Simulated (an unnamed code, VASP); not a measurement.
# Two plane-wave programs on SiHC

```xyz
6
Lattice="0.1850 0.1151 -5.2977 1.5517 -2.6865 -0.0075 -4.5989 -2.6573 0.4095" Properties=species:S:1:pos:R:3 pbc="T T T"
Si   -3.2260   -3.6507   -2.5854
Si   -0.1310   -3.6552   -2.3479
H    -1.7995   -4.6230   -0.8420
H     1.3650   -1.0020    0.8118
C    -1.7025   -4.5640   -1.9427
C    -0.1835   -1.8935   -2.5627
```

Change from the starting cell: cell x2, atoms moved at random (sigma 0.15 Å) and cell strained at random (1.5 %), then relaxed without symmetry.

Alike in both runs: functional PBE; k mesh 8 × 6 × 4; occupations gaussian, width 0.2 eV; no spin polarisation.

The unnamed code relaxed the structure, and its values are those at the end. VASP's run is a single point on that final structure, the one shown.

|  | VASP | unnamed code |
| --- | --- | --- |
| version | VASP 6.6.1 | unnamed code |
| potentials or method | VASP PAW PBE potentials, release 64 (Si, H, C) | scalar-relativistic, plane waves, PAW |
| plane-wave cutoff (eV) | 520 | 420 |
| valence electrons in the cell | 18 | 18 |

```tsv
	VASP	unnamed code	unnamed code less VASP
gap on the k mesh at the Fermi level (eV)	1.58	1.59	+0.008
least direct gap on the mesh (eV)	1.91	1.91	+0.007
pressure (GPa)	0.0	0.0	+0.08
rms of the force components (eV/Å)	0.010	0.007	-0.0032
```

Cost of the runs:

|  | unnamed code | VASP |
| --- | --- | --- |
| wall time | 8.1 min | not given |
| run on | 1 thread | 1 core |
| processor | Intel Xeon at 2.7 GHz | AMD EPYC 9R45 (Zen 5) |
| launch command | `dft run input.yaml --threads 1 --pin off --max-ram 2560MiB --backend cpu --events-out ev --progress --plain --runs-dir out` | `mpirun -np 1 vasp_std > vasp.out` |

Each run was timed once on a host shared with other jobs, which can slow it. The unnamed code's time covers its whole relaxation, of 43 steps. The unnamed code was a development build.
